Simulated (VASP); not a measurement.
Crystal: BaTiO3.

```
Ba Ti O
1.0
     3.99038    0.00000    0.00000
     0.00000    3.99038    0.00000
     0.00000    0.00000    4.10266
Ba Ti O
1 1 3
Direct
  0.50000 0.50000 0.58254
  0.00000 0.00000 0.10004
  0.00000 0.50000 0.06422
  0.50000 0.00000 0.06422
  0.00000 0.00000 0.54897
```

```yaml
Program: VASP 6.6.1
Task: relaxation of cell and atoms
Functional: PBE
Potentials_or_basis: VASP PAW PBE potentials, release 64 (Ba_sv, Ti_sv, O)
Cutoff: 600 eV
k_mesh: 8 × 8 × 8
Occupations: gaussian, width 0.02 eV
Spin: no spin polarisation
Hubbard_terms: Ti d U = 4.0 eV
```

At the start: pressure 6.2 GPa; volume 13.07 Å³/atom.

Question: Where does the relaxation end?

Answer: Over 29 steps the energy falls by 14.5 meV/atom and the volume is 13.34 Å³/atom (+2.1 %); space group P4mm (No. 99, to 0.1 Å) before, Pm-3m (No. 221, to 0.1 Å).

Step by step:
```tsv
step	energy change (eV)	largest force (eV/Å)	pressure (GPa)	volume (Å³)
1	0.0000	0.8135	6.21	65.33
2	0.0063	0.3891	-6.30	70.23
3	-0.0560	0.1441	-0.33	67.60
4	-0.0560	0.1543	-0.25	67.56
5	-0.0591	0.1349	-0.16	67.43
6	-0.0650	0.1462	0.20	67.03
7	-0.0564	0.2114	1.49	66.21
8	-0.0656	0.1673	0.44	66.87
9	-0.0678	0.1141	-0.11	67.00
10	-0.0686	0.1067	-0.61	67.13
11	-0.0705	0.0782	-0.10	66.84
12	-0.0710	0.0523	0.39	66.59
13	-0.0719	0.0312	0.17	66.66
14	-0.0722	0.0331	-0.05	66.73
15	-0.0722	0.0326	-0.04	66.73
16	-0.0723	0.0200	0.00	66.70
17	-0.0723	0.0159	0.05	66.68
18	-0.0723	0.0148	0.05	66.68
19	-0.0723	0.0173	0.04	66.69
20	-0.0723	0.0160	0.04	66.69
21	-0.0723	0.0154	0.05	66.69
22	-0.0723	0.0120	-0.02	66.73
23	-0.0723	0.0117	-0.08	66.75
24	-0.0723	0.0071	-0.07	66.72
25	-0.0723	0.0120	-0.03	66.71
26	-0.0724	0.0106	-0.02	66.71
27	-0.0724	0.0101	-0.03	66.72
28	-0.0724	0.0061	-0.01	66.70
29	-0.0724	0.0028	0.03	66.68
```

Final structure:
```xyz
5
Lattice="4.0552 0.0000 0.0000 0.0000 4.0552 0.0000 0.0000 0.0000 4.0548" Properties=species:S:1:pos:R:3 pbc="T T T"
Ba    2.0276    2.0276    2.3209
Ti    0.0000    0.0000    0.2956
O     0.0000    2.0276    0.2906
O     2.0276    0.0000    0.2906
O     0.0000    0.0000    2.3167
```

Run time: the PBE+U cell relaxation behind this (5 atoms in its input) took 13 min of wall time on one MPI rank of Intel Xeon 6975P-C (Granite Rapids). Command: `mpirun -np 1 vasp_std > vasp.out`. The host was shared, so the time is rough.
